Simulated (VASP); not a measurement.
AgCl: single point with r2SCAN

AgCl:

```
Ag Cl
1.0
     0.00000    2.55130    2.99500
     2.55130    0.00000    2.99500
     2.55130    2.55130    0.00000
Ag Cl
1 1
Direct
  0.50000 0.50000 0.50000
  0.00000 0.00000 0.00000
```

This cell differs from its parent crystal: strain -0.080 along x and y, +0.080 along z.

* Program: VASP 6.6.1
* Task: single point
* Functional: r2SCAN
* Potentials or basis: VASP PAW PBE potentials, release 64 (Ag, Cl)
* Cutoff: 550 eV
* k mesh: 8 × 8 × 8
* Occupations: gaussian, width 0.05 eV
* Spin: no spin polarisation

```json
{
  "Pressure": "8.9 GPa",
  "Band gap on the k mesh": "0.96 eV (least direct gap 3.68 eV)"
}
```

Stress tensor (GPa, compression positive):
```
12.74  0.00  0.00
 0.00 12.74  0.00
 0.00  0.00  1.33
```

Levels at points of the mesh, in eV from the valence-band top:
```csv
k point,band 5,band 6,band 7,band 8,band 9,band 10,band 11,band 12,band 13,band 14
"(0.00, 0.00, 0.00)",-3.59,-3.59,-3.46,-3.46,-3.41,0.96,10.53,10.95,10.95,11.81
"(0.50, 0.00, 0.00)",-3.17,-3.09,-2.65,-1.27,0.00,3.68,6.84,7.34,8.31,13.20
"(0.50, 0.50, 0.00)",-4.17,-3.49,-3.04,-3.04,-2.87,2.46,7.79,8.37,13.02,13.02
"(0.50, 0.00, 0.50)",-3.95,-3.28,-3.15,-2.90,-2.68,2.10,7.35,9.34,10.46,13.33
```

Run time: 100 s on 1 thread of Intel(R) Xeon(R) 6975P-C (Granite Rapids), on a shared host, peak memory 0.19 GiB.

Caveat: the cell differs from its parent crystal (strain -0.080 along x and y, +0.080 along z); the stress differs along the axes, from 1 to 13 GPa; the PAW data sets were made with another functional, which shifts forces and pressure a little. A k mesh can miss the band edges.
